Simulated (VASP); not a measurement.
Runs of VASP 6.6.1 on ZnBi. The structure is that of space group Fm-3m (No. 225), or close to it. The cells are those of the table. 

```csv
task,cell,gap on the mesh (eV),pressure (GPa)
relaxation of cell and atoms,"relaxed from a = 4.264 Å, angles 60.0°, 2 atoms",none,0.1
relaxation of cell and atoms,"relaxed to 20 GPa from a = 4.264 Å, angles 60.0°, 2 atoms",none,20.0
relaxation of cell and atoms,"relaxed to 10 GPa from a = 4.264 Å, angles 60.0°, 2 atoms",none,10.0
single point,"a = 3.770 Å, angles 60.0°, 2 atoms",none,(a)
single point,"a = 3.696 Å, angles 60.0°, 2 atoms",none,30.6
```

Alike in all rows: level LDA; potentials or basis VASP PAW LDA potentials, release 64 (Zn, Bi_d); no spin polarisation; k mesh 7 × 7 × 7; cutoff (eV) 500; smearing fermi-dirac 0.05 eV.

Task: Fill in the values left out.

Result: (a) 20.5.

Caveats: spin-orbit coupling is left out, which moves the levels of the heavy elements; the cell is relaxed towards a set pressure, so the run minimises the enthalpy, not the energy (at least some runs); the cell stands under pressure (at least some runs).

A k mesh can miss the band edges, and the runs leave out spin-orbit coupling on Bi.

A gap of «none» marks levels without a gap at the run's occupations.

Wall times with 2 atoms in the input: LDA single point (2 runs), 13 to 15 s each; LDA cell relaxation (3 runs), 35 to 74 s each. They ran on one MPI rank of Intel Xeon (Emerald Rapids) or Intel Xeon 8481C. Launch command: `mpirun -np 1 vasp_std > vasp.out`. Each time covers all that its run computed. The hosts were shared, so the times are rough.
